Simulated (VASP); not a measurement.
Crystal: SrV.

```
Sr V
1.0
     3.60750    0.00000    0.00000
     0.00000    3.60750    0.00000
     0.00000    0.00000    3.60750
Sr V
1 1
Direct
  0.00000 0.00000 0.00000
  0.50000 0.50000 0.50000
```

```yaml
Program: VASP 6.6.1
Task: relaxation of cell and atoms
Functional: PBE
Potentials_or_basis: VASP PAW PBE potentials, release 64 (Sr_sv, V_sv)
Cutoff: 500 eV
k_mesh: 5 × 5 × 5
Occupations: fermi-dirac, width 0.0174 eV
Spin: collinear spin, ferromagnetic start
Starting_moments: "[0.2, 0.2] μB"
```

At the start: pressure 12.6 GPa; volume 23.47 Å³/atom.

**Question.** How do energy, volume and symmetry change on relaxing?

**Answer.** Over 4 steps the energy falls by 273.1 meV/atom and the volume is 31.77 Å³/atom (+35.4 %); space group Pm-3m (No. 221, to 0.1 Å) before and after; moment 4.95 μB per cell.

The path:
| step | energy change (eV) | largest force (eV/Å) | pressure (GPa) | volume (Å³) |
| --- | --- | --- | --- | --- |
| 1 | 0.0000 | 0.0000 | 12.63 | 46.95 |
| 2 | -0.5340 | 0.0000 | 1.48 | 60.68 |
| 3 | -0.5439 | 0.0000 | -0.57 | 64.74 |
| 4 | -0.5462 | 0.0000 | -0.04 | 63.54 |

Final structure:
```xyz
2
Lattice="3.9905 0.0000 0.0000 0.0000 3.9905 0.0000 0.0000 0.0000 3.9905" Properties=species:S:1:pos:R:3 pbc="T T T"
Sr    0.0000    0.0000    0.0000
V     1.9952    1.9952    1.9952
```

Caveat: the volume moved by over 15 % at a fixed basis, so the end points are rough.

The PBE cell relaxation behind this (2 atoms in its input) took 2.6 min of wall time on one MPI rank of Intel Xeon 8481C. Command: `mpirun -np 1 vasp_std > vasp.out`. The host was shared with other jobs, which can slow a run.
